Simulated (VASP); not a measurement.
# GaAuI4 (I-4) in VASP: single point with PBE

Aim: the single point of GaAuI4 with PBE.

All numbers are computed with VASP 6.6.1; they aren't measurements. Logs are shortened: lines on timing, memory, paths and dates and some standing lists are left out, and cuts for length are marked.

### 1 The cell of the first run

Symmetry: I-4, No. 82, tetragonal system. The conventional cell has a = 6.198 Å, b = 6.198 Å, c = 11.638 Å, α = 90.00°, β = 90.00°, γ = 90.00°. Within 3.4 Å of I (site symmetry 1) lie 1 Ga at 2.59 Å and 1 Au at 2.66 Å. Ga (site symmetry -4) has 4 I at 2.59 Å within 3.4 Å. Within 3.5 Å of Au (site symmetry -4) lie 4 I at 2.66 Å.

### 2 Single point, PBE

The input, POSCAR:

```
GaAuI4
1.0
    0.0000000000      6.1975540000      0.0000000000
    6.1975540000      0.0000000000      0.0000000000
    3.0987770000      3.0987770000     -5.8188740000
I Ga Au
4 1 1
Direct
    0.6370500000      0.6249500000      0.2477800000
    0.3750500000      0.8848300000      0.7522200000
    0.1151700000      0.1272700000      0.2477800000
    0.8727300000      0.3629500000      0.7522200000
    0.7500000000      0.2500000000      0.5000000000
    0.5000000000      0.5000000000      0.0000000000
```

The input, INCAR.step1:

```
ALGO     = Normal         # electronic algorithm
EDIFF    = 1E-6           # SCF threshold, eV
ENCUT    = 400            # plane-wave cutoff, eV
GGA      = PE             # functional
GGA_COMPAT= F            
ISIF     = 2              # what is computed and relaxed
ISMEAR   = -1             # smearing method
LASPH    = T              # aspherical terms in the spheres
LCHARG   = T              # write CHGCAR
LMAXMIX  = 4              # l up to which the mixer works
LORBIT   = 11             # projections on sites
LREAL    = F              # projectors in reciprocal space
LWAVE    = F              # write WAVECAR
NBANDS   = 35             # bands
NEDOS    = 2001           # points of the DOS
NELM     = 120            # most SCF steps
PREC     = Accurate       # precision mode
SIGMA    = 0.1            # smearing width, eV
```

The input, KPOINTS.step1:

```
k-points
0
Gamma
  5 5 5
```

The input, INCAR.step2:

```
ALGO     = Normal         # electronic algorithm
EDIFF    = 1E-6           # SCF threshold, eV
ENCUT    = 400            # plane-wave cutoff, eV
GGA      = PE             # functional
GGA_COMPAT= F            
ICHARG   = 11             # starting density
ISIF     = 2              # what is computed and relaxed
ISMEAR   = -5             # smearing method
LASPH    = T              # aspherical terms in the spheres
LCHARG   = F              # write CHGCAR
LMAXMIX  = 4              # l up to which the mixer works
LORBIT   = 11             # projections on sites
LREAL    = F              # projectors in reciprocal space
LWAVE    = F              # write WAVECAR
NEDOS    = 1001           # points of the DOS
NELM     = 120            # most SCF steps
PREC     = Accurate       # precision mode
SIGMA    = 0.1            # smearing width, eV
```

The input, KPOINTS.step2:

```
k-points
0
Gamma
  8 8 8
```

Potentials or basis: VASP PAW PBE potentials, release 64 (I, Ga_d, Au).

Launch:

```bash
$ cat potpaw_PBE.64/I/POTCAR potpaw_PBE.64/Ga_d/POTCAR potpaw_PBE.64/Au/POTCAR > POTCAR
$ cp INCAR.step1 INCAR
$ cp KPOINTS.step1 KPOINTS
$ mpirun -np 1 vasp_std > vasp.out
$ cp INCAR.step2 INCAR
$ cp KPOINTS.step2 KPOINTS
$ mpirun -np 1 vasp_std > vasp.out
```

OUTCAR:

```text
EDIFF = 1E-6
   ENCUT = 400
   GGA = PE
   ICHARG = 11
   ISIF = 2
   ISMEAR = -5
   LASPH = T
   LORBIT = 11
   LREAL = F
   NELM = 120
   PREC = Accurate

 ion  position               nearest neighbor table
   1  0.637  0.625  0.248-   5 2.59   6 2.66
   2  0.375  0.885  0.752-   5 2.59   6 2.66
   3  0.115  0.127  0.248-   5 2.59   6 2.66
   4  0.873  0.363  0.752-   5 2.59   6 2.66
   5  0.750  0.250  0.500-   4 2.59   3 2.59   1 2.59   2 2.59
   6  0.500  0.500  0.000-   2 2.66   3 2.66   1 2.66   4 2.66

  LATTYP: Found a body centered tetragonal cell.
 ALAT       =     6.1975540000
 C/A-ratio  =     1.8777969502

  Lattice vectors:

 A1 = (  -3.0987770000,   3.0987770000,   5.8188740000)
 A2 = (   3.0987770000,  -3.0987770000,   5.8188740000)
 A3 = (   3.0987770000,   3.0987770000,  -5.8188740000)

Analysis of symmetry for initial positions (statically):
=====================================================================
 Subroutine PRICEL returns:
 Original cell was already a primitive cell.

 Routine SETGRP: Setting up the symmetry group for a
 body centered tetragonal supercell.

 Subroutine GETGRP returns: Found  4 space group operations
 (whereof  4 operations were pure point group operations)
 out of a pool of 16 trial point group operations.

The static configuration has the point symmetry S_4 .

Analysis of symmetry for dynamics (positions and initial velocities):
=====================================================================
 Subroutine PRICEL returns:
 Original cell was already a primitive cell.

 Routine SETGRP: Setting up the symmetry group for a
 body centered tetragonal supercell.

 Subroutine GETGRP returns: Found  4 space group operations
 (whereof  4 operations were pure point group operations)
 out of a pool of 16 trial point group operations.

The dynamic configuration has the point symmetry S_4 .

 Subroutine INISYM returns: Found  4 space group operations
 (whereof  4 operations are pure point group operations),
 and found     1 'primitive' translations

----------------------------------------------------------------------------------------

                                     Primitive cell

  volume of cell :     223.5011

  direct lattice vectors                    reciprocal lattice vectors
     0.000000000  6.197554000  0.000000000     0.000000000  0.161353979  0.085927277
     6.197554000  0.000000000  0.000000000     0.161353979  0.000000000  0.085927277
     3.098777000  3.098777000 -5.818874000     0.000000000  0.000000000 -0.171854555

  length of vectors
     6.197554000  6.197554000  7.284513190     0.182807559  0.182807559  0.171854555

  position of ions in fractional coordinates (direct lattice)
     0.637050000  0.624950000  0.247780000
     0.375050000  0.884830000  0.752220000
     0.115170000  0.127270000  0.247780000
     0.872730000  0.362950000  0.752220000
     0.750000000  0.250000000  0.500000000
     0.500000000  0.500000000  0.000000000

  ion indices of the primitive-cell ions
   primitive index   ion index
                 1           1
                 2           2
                 3           3
                 4           4
                 5           5
                 6           6

----------------------------------------------------------------------------------------

 KPOINTS: k-points

Automatic generation of k-mesh.
 Grid dimensions read from file:
 generate k-points for:    8    8    8

 Generating k-lattice:

  Cartesian coordinates                     Fractional coordinates (reciprocal lattice)
     0.000000000  0.020169247  0.010740910     0.125000000  0.000000000  0.000000000
     0.020169247  0.000000000  0.010740910     0.000000000  0.125000000  0.000000000
     0.000000000  0.000000000 -0.021481819     0.000000000  0.000000000  0.125000000

  Length of vectors
     0.022850945  0.022850945  0.021481819

  Shift w.r.t. Gamma in fractional coordinates (k-lattice)
     0.000000000  0.000000000  0.000000000

 TETIRR: Found   1232 inequivalent tetrahedra from     3072

 Subroutine IBZKPT returns following result:
 ===========================================

 Found     78 irreducible k-points:

 Following reciprocal coordinates:
            Coordinates               Weight
  0.000000  0.000000  0.000000      1.000000
  0.125000  0.000000  0.000000      8.000000
  0.250000  0.000000  0.000000      8.000000
  0.375000  0.000000  0.000000      8.000000
  0.500000  0.000000  0.000000      4.000000
  0.125000  0.125000  0.000000      8.000000
[... 16 lines left out ...]
 -0.375000  0.250000 -0.000000      8.000000
 -0.250000  0.375000  0.000000      8.000000
 [... further k-points ...]
   k-points           NKPTS =     78   k-points in BZ     NKDIM =     78   number of bands    NBANDS=     31
   number of dos      NEDOS =   1001   number of ions     NIONS =      6
   total plane-waves  NPLWV =  76800
   dimension x,y,z NGX =    40 NGY =   40 NGZ =   48
   dimension x,y,z NGXF=    80 NGYF=   80 NGZF=   96
   ions per type =               4   1   1
   NGX,Y,Z   is equivalent  to a cutoff of  10.73, 10.73, 10.95 a.u.
   NGXF,Y,Z  is equivalent  to a cutoff of  21.46, 21.46, 21.91 a.u.
 SYSTEM =  unknown system
   PREC   = accura    normal or accurate (medium, high low for compatibility)
   ISTART =      0    job   : 0-new  1-cont  2-samecut
   ICHARG =     11    charge: 1-file 2-atom 10-const
   ISPIN  =      1    spin polarized calculation?
   LNONCOLLINEAR =      F non collinear calculations
   LSORBIT =      F    spin-orbit coupling
   LASPH  =      T    aspherical Exc in radial PAW
   ENCUT  =  400.0 eV  29.40 Ry    5.42 a.u.  10.11 10.11 11.88*2*pi/ulx,y,z
   NELM   =    120;   NELMIN=  2; NELMDL=  0     # of ELM steps
   EDIFF  = 0.1E-05   stopping-criterion for ELM
   LREAL  =      F    real-space projection
   EDIFFG = 0.1E-04   stopping-criterion for IOM
   NSW    =      0    number of steps for IOM
   IBRION =     -1    ionic relax: 0-MD 1-quasi-New 2-CG
   NFREE  =      0    steps in history (QN), initial steepest desc. (CG)
   ISIF   =      2    stress and relaxation
   ISYM   =      2    0-nonsym 1-usesym 2-fastsym
   POTIM  = 0.5000    time-step for ionic-motion
   TEBEG  =    0.0;   TEEND  =   0.0 temperature during run
   PSTRESS=    0.0 pullay stress
   NELECT =      52.0000    total number of electrons
   NUPDOWN=      -1.0000    fix difference up-down
   EMIN   =  10.00;   EMAX   =-10.00  energy-range for DOS
   EFERMI =   0.00;   METHOD = LEGACY
   ISMEAR =    -5;   SIGMA  =   0.10  broadening in eV -4-tet -1-fermi 0-gaus
   EFERMI_NEDOS =   21; number of points for ismear=-14 and -15
   IALGO  =     38    algorithm
   IMIX   =      4    mixing-type and parameters
     AMIX     =   0.40;   BMIX     =  1.00
     AMIX_MAG =   1.60;   BMIX_MAG =  1.00
  volume/ion in A,a.u.               =      37.25       251.38
  Fermi-wavevector in a.u.,A,eV,Ry     =   1.006892  1.902749 13.794006  1.013831
  Thomas-Fermi vector in A             =   2.139662
   LORBIT       =     11    0 simple, 1 ext, 2 COOP (PROOUT), +10 PAW based schemes
   GGA     = PE    functional components
   LHFCALC =     F    Hartree Fock is set to
   AEXX    =    0.0000 exact exchange contribution
   IVDW    =     0    specifies the selected vdW correction
   LEPSILON=     F    determine dielectric tensor
   LRPA    =     F    only Hartree local field effects (RPA)
 non-spin polarized calculation
 Fermi weights with tetrahedron method with Bloechl corrections
  energy-cutoff  :      400.00
  volume of cell :      223.50
 maximum number of plane-waves:      4080

 number of electron      51.9999996 magnetization

 Free energy of the ion-electron system (eV)
  ---------------------------------------------------
  ext. energy  EPLUGINS =         0.00000000
  ---------------------------------------------------
  free energy    TOTEN  =       -13.94407870 eV

  energy without entropy =      -13.94407870  energy(sigma->0) =      -13.94407870

 E-fermi :   2.7573     XC(G=0):  -8.2025

 val. band max:        2.7505664220   @ k =   0.0000   0.0000   0.0000
 cond. band min:       4.3900716534   @ k =   0.0000   0.0000   0.0000
 fundamental gap:      1.6395052314
 Fermi energy:         2.7573020036

 k-point     1 :       0.0000    0.0000    0.0000
  band No.  band energies     occupation
      1     -12.2328      2.00000
      2     -12.2295      2.00000
      3     -12.2295      2.00000
      4     -12.1334      2.00000
      5     -12.1320      2.00000
      6     -10.3243      2.00000
[... 23 lines left out ...]
     30       7.5330      0.00000
     31       7.5330      0.00000

 k-point     2 :       0.1250    0.0000    0.0000
  band No.  band energies     occupation
      1     -12.2330      2.00000
      2     -12.2297      2.00000
      3     -12.2296      2.00000
      4     -12.1334      2.00000
      5     -12.1320      2.00000
      6     -10.2936      2.00000
[... 23 lines left out ...]
     30       7.4105      0.00000
     31       7.5071      0.00000

 k-point     3 :       0.2500    0.0000    0.0000
  band No.  band energies     occupation
      1     -12.2336      2.00000
      2     -12.2302      2.00000
      3     -12.2298      2.00000
      4     -12.1333      2.00000
      5     -12.1319      2.00000
      6     -10.2091      2.00000
[... 703 lines left out ...]
     30       7.4581      0.00000
     31       7.7923      0.00000

 k-point    24 :      -0.2500    0.3750    0.0000
  band No.  band energies     occupation
      1     -12.2343      2.00000
      2     -12.2313      2.00000
      3     -12.2302      2.00000
      4     -12.1332      2.00000
      5     -12.1319      2.00000
      6     -10.0665      2.00000
[... 23 lines left out ...]
     30       7.4124      0.00000
     31       7.9657      0.00000

 [... further k-points ...]
[... 5 lines left out ...]
  --------------------------------------------------------------------------------------
  -------------------------------------------------------------------------------------
  Total        4.6672416      4.6672416      4.1494717      0.0000024      0.0000000      0.0000000
  in kB       33.4573295     33.4573295     29.7456729      0.0000170      0.0000000      0.0000000
  external PRESSURE =      32.2201106 kB  Pullay stress =       0.0000000 kB

 VOLUME and BASIS-vectors are now :
 -----------------------------------------------------------------------------
  energy-cutoff  :      400.00
  volume of cell :      223.50
      direct lattice vectors                 reciprocal lattice vectors
     0.000000000  6.197554000  0.000000000     0.000000000  0.161353979  0.085927277
     6.197554000  0.000000000  0.000000000     0.161353979  0.000000000  0.085927277
     3.098777000  3.098777000 -5.818874000     0.000000000  0.000000000 -0.171854555

 POSITION                                       TOTAL-FORCE (eV/Angst)
 -----------------------------------------------------------------------------------
      4.64098      4.71597     -1.44180         0.554658      0.516010     -0.453540
      7.81474      4.65535     -4.37707         0.516010     -0.554658      0.453540
      1.55658      1.48159     -1.44180        -0.554658     -0.516010     -0.453540
      4.58036      7.73975     -4.37707        -0.516010      0.554658      0.453540
      3.09878      6.19755     -2.90944        -0.000000     -0.000000      0.000000
      3.09878      3.09878      0.00000         0.000000     -0.000000      0.000000
 -----------------------------------------------------------------------------------
    total drift:                                0.000008      0.000002      0.000005

  FREE ENERGIE OF THE ION-ELECTRON SYSTEM (eV)
  ---------------------------------------------------
  free  energy   TOTEN  =       -13.9440786978 eV

  energy  without entropy=      -13.9440786978  energy(sigma->0) =      -13.94407870

 total charge

# of ion       s       p       d       tot
------------------------------------------
    1        1.513   2.751   0.036   4.300
    2        1.513   2.751   0.036   4.300
    3        1.513   2.751   0.036   4.300
    4        1.513   2.751   0.036   4.300
    5        0.864   0.672  10.013  11.549
    6        0.514   0.367   8.889   9.770
--------------------------------------------------
tot          7.432  12.042  19.044  38.518
```

Wall time 5.9 min (1 thread of Intel Xeon 8481C, shared host); peak memory 0.51 GiB.

What came out:

```
Valence electrons inside the program's atomic spheres : I 4.30; Ga 11.55; Au 9.77
```

Caveat: spin-orbit coupling is left out, which moves the levels of the heavy elements.
